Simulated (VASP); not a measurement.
A run of VASP 6.6.1 is set up as follows.

File INCAR:

```
SYSTEM = MoS2
  ALGO = Normal
  EDIFF = 1E-7
  ENCUT = 520
  GGA = RE
  ISIF = 2
  ISMEAR = -1
  IVDW = 12
  LASPH = .True.
  LCHARG = .False.
  LREAL = .False.
  LWAVE = .False.
  NBANDS = 20
  NELM = 100
  PREC = Accurate
  SIGMA = 0.05
```

KPOINTS

```
k-points
0
Gamma
  10 10 10
  0 0 0
```

Contents of POSCAR:

```
MoS2
1.0
    1.5669973721      0.9047063546      5.7895311812
   -1.5669973721      0.9047063546      5.7895311812
    0.0000000000     -1.8094127092      5.7895311812
Mo S
1 2
Direct
    0.0000554825      0.0000554825      0.0000554825
    0.4235653605      0.4235653605      0.4235653605
    0.2433791570      0.2433791570      0.2433791570
```

Potentials or basis: VASP PAW PBE potentials, release 64 (Mo_sv, S).

Launch:

```console
$ cat potpaw_PBE.64/Mo_sv/POTCAR potpaw_PBE.64/S/POTCAR > POTCAR
$ mpirun -np 1 vasp_std > vasp.out
```

(1) Estimate the largest force.

(2) Predict the pressure.

Answers

(1) 0.019 eV/Å.

(2) -0.2 GPa.

Caveat: the PAW data sets were made with another functional, which shifts forces and pressure a little.

Cost: the revPBE+D3(BJ) single point behind this (3 atoms in its input) took 6.8 min of wall time on one MPI rank of AMD EPYC 7R13 (Zen 3). The host was shared with other jobs, which can slow a run.
